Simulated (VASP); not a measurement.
The system is CaAlO4.

```
Ca Al O
1.0
     3.53323    0.00000    0.00000
     0.00000    3.53323    0.00000
     0.00000    0.00000    5.08468
Ca Al O
1 1 4
Direct
  0.50000 0.50000 0.50000
  0.00000 0.00000 0.00000
  0.50000 0.00000 0.73275
  0.00000 0.50000 0.26725
  0.50000 0.00000 0.26725
  0.00000 0.50000 0.73275
```

The cell was generated, and may not be a known phase.

- Program: VASP 6.6.1
- Task: relaxation of cell and atoms
- Functional: PBE
- Potentials or basis: VASP PAW PBE potentials, release 64 (Ca_sv, Al, O)
- Cutoff: 600 eV
- k mesh: 6 × 6 × 4
- Occupations: gaussian, width 0.1 eV
- Spin: collinear spin, ferromagnetic start
- Starting moments: [0.0, 0.0, 1.0, 1.0, 1.0, 1.0] μB

At the start: pressure 15.2 GPa; volume 10.58 Å³/atom.

Task: How do energy, volume and symmetry change on relaxing?

Result: Over 8 steps the energy falls by 473.5 meV/atom and the volume is 11.18 Å³/atom (+5.6 %); space group P4/mmm (No. 123, to 0.1 Å) before and after; moment 2.99 μB per cell.

Step by step:
| step | energy change (eV) | largest force (eV/Å) | pressure (GPa) | volume (Å³) |
| --- | --- | --- | --- | --- |
| 1 | 0.0000 | 4.4190 | 15.23 | 63.48 |
| 2 | -2.2463 | 1.2238 | -9.88 | 73.17 |
| 3 | -2.2825 | 0.9537 | -11.93 | 74.84 |
| 4 | -2.8372 | 0.0449 | 0.00 | 66.97 |
| 5 | -2.8373 | 0.0188 | 0.24 | 66.86 |
| 6 | -2.8403 | 0.0531 | 0.18 | 66.92 |
| 7 | -2.8404 | 0.0675 | 0.17 | 66.93 |
| 8 | -2.8410 | 0.0153 | -0.15 | 67.06 |

Final structure:
```cif
data_structure
_symmetry_space_group_name_H-M 'P 1'
_symmetry_Int_Tables_number 1
_cell_length_a 3.6305
_cell_length_b 3.6305
_cell_length_c 5.0879
_cell_angle_alpha 90.000
_cell_angle_beta 90.000
_cell_angle_gamma 90.000
_cell_volume 67.06
loop_
_atom_site_label
_atom_site_type_symbol
_atom_site_fract_x
_atom_site_fract_y
_atom_site_fract_z
_atom_site_occupancy
Ca1 Ca 0.50000 0.50000 0.50000 1
Al1 Al 0.00000 0.00000 0.00000 1
O1 O 0.50000 0.00000 0.79845 1
O2 O 0.00000 0.50000 0.20155 1
O3 O 0.50000 0.00000 0.20155 1
O4 O 0.00000 0.50000 0.79845 1
```

Timing: the PBE cell relaxation behind this (6 atoms in its input) took 8.3 min of wall time on one MPI rank of AMD EPYC 9R14 (Zen 4). The command was `mpirun -np 1 vasp_std > vasp.out`. The host was shared, so the time is rough.
